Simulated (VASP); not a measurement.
# Ti: single point with r2SCAN

Ti:

```
Ti
1.0
     3.25710    0.00000    0.00000
     0.00000    3.25710    0.00000
     0.00000    0.00000    3.25710
Ti
2
Direct
  0.00000 0.00000 0.00000
  0.50000 0.50000 0.50000
```

This isn't the form of Ti at room conditions, which is hcp.

- Program: VASP 6.6.1
- Task: single point
- Functional: r2SCAN
- Potentials or basis: VASP PAW PBE potentials, release 64 (Ti_sv)
- Cutoff: 550 eV
- k mesh: 7 × 7 × 7
- Occupations: fermi-dirac, width 0.1 eV
- Spin: no spin polarisation

* Pressure: 0.4 GPa
* Band gap on the k mesh: zero (bands 12 and 13 overlap by 1.73 eV)

Levels at points of the mesh, in eV from the Fermi level:
| k point | band 7 | band 8 | band 9 | band 10 | band 11 | band 12 | band 13 | band 14 | band 15 | band 16 |
| --- | --- | --- | --- | --- | --- | --- | --- | --- | --- | --- |
| (0.00, 0.00, 0.00) | -33.70 | -33.70 | -6.35 | -2.29 | -2.29 | 1.14 | 1.14 | 1.14 | 2.93 | 2.93 |

Wall time 66 s on 1 thread of Intel Xeon 8481C (shared host), peak memory 0.16 GiB.

Caveat: the PAW data sets were made with another functional, which shifts forces and pressure a little.
